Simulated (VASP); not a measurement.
Input of a VASP 6.6.1 run:

The input INCAR:

```
  PREC = Accurate
  ENCUT = 520
  EDIFF = 1E-7
  ISMEAR = 0
  SIGMA = 0.1
  LREAL = F
  LASPH = T
  NELM = 100
  ALGO = Fast
  ISIF = 2
  LWAVE = F
  LCHARG = F
  GGA = PE
  NBANDS = 19
```

Contents of KPOINTS:

```
Automatic mesh
0
Gamma
  38 38 38
```

POSCAR

```
Cr
1.0
    2.6459630246      0.0000000000      0.0000000000
    0.0000000000      2.6459630246      0.0000000000
    0.0000000000      0.0000000000      2.6459630246
Cr
2
Direct
    0.0000000000      0.0000000000      0.0000000000
    0.5000000000      0.5000000000      0.5000000000
```

Potentials or basis: VASP PAW PBE potentials, release 64 (Cr_pv).

Command:

```console
$ cat potpaw_PBE.64/Cr_pv/POTCAR > POTCAR
$ mpirun -np 1 vasp_std > vasp.out
```

Problem. What does it give for the pressure?

Solution. 90.0 GPa.

Problem. Predict the band gap on the k mesh.

Solution. Zero (bands 12 and 13 overlap by 2.14 eV).

Caveat: the cell stands under pressure; the run has no spin polarisation. Spin polarisation is off, so any magnetic state and its effect on volume and gap are missing.

Time and hardware: the PBE single point behind this (2 atoms in its input) took 3.5 min on one MPI rank of Intel Xeon 6975P-C (Granite Rapids). The host was shared with other jobs.
